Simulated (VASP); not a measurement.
**ScH3: single point with PBE**

Crystal: ScH3.

```
Sc H
1.0
     3.36056    0.00000    0.00000
    -1.68028    2.91033    0.00000
     0.00000    0.00000    6.09779
Sc H
2 6
Direct
  0.33333 0.66667 0.25000
  0.66667 0.33333 0.75000
  0.00000 0.00000 0.25000
  0.33333 0.66667 0.59254
  0.33333 0.66667 0.90746
  0.00000 0.00000 0.75000
  0.66667 0.33333 0.40746
  0.66667 0.33333 0.09254
```

```yaml
Program: VASP 6.6.1
Task: single point
Functional: PBE
Potentials_or_basis: VASP PAW PBE potentials, release 64 (Sc_sv, H)
Cutoff: 520 eV
k_mesh: 12 × 12 × 6
Occupations: gaussian, width 0.1 eV
Spin: no spin polarisation
```

```json
{
  "Pressure": "0.1 GPa",
  "Band gap on the k mesh": "zero (bands 14 and 15 overlap by 1.70 eV)"
}
```

Stress tensor (GPa, compression positive):
```
0.17 0.00 0.00
0.00 0.17 0.00
0.00 0.00 0.03
```

Levels at points of the mesh, in eV from the Fermi level:
| k point | band 12 | band 13 | band 14 | band 15 | band 16 | band 17 |
| --- | --- | --- | --- | --- | --- | --- |
| (0.00, 0.00, 0.00) | -1.99 | 1.15 | 1.15 | 1.17 | 1.32 | 1.35 |
| (0.50, 0.00, 0.00) | -3.82 | -3.55 | -3.06 | 1.50 | 2.29 | 3.20 |
| (0.00, 0.00, 0.50) | -3.51 | 1.18 | 1.18 | 1.18 | 1.18 | 1.20 |
| (0.50, 0.00, 0.50) | -4.71 | -3.38 | -3.38 | 2.19 | 2.19 | 2.57 |

Run time: 3 min on 1 thread of Oxide Virtual Turin-like Processor (shared host), peak memory 0.21 GiB.
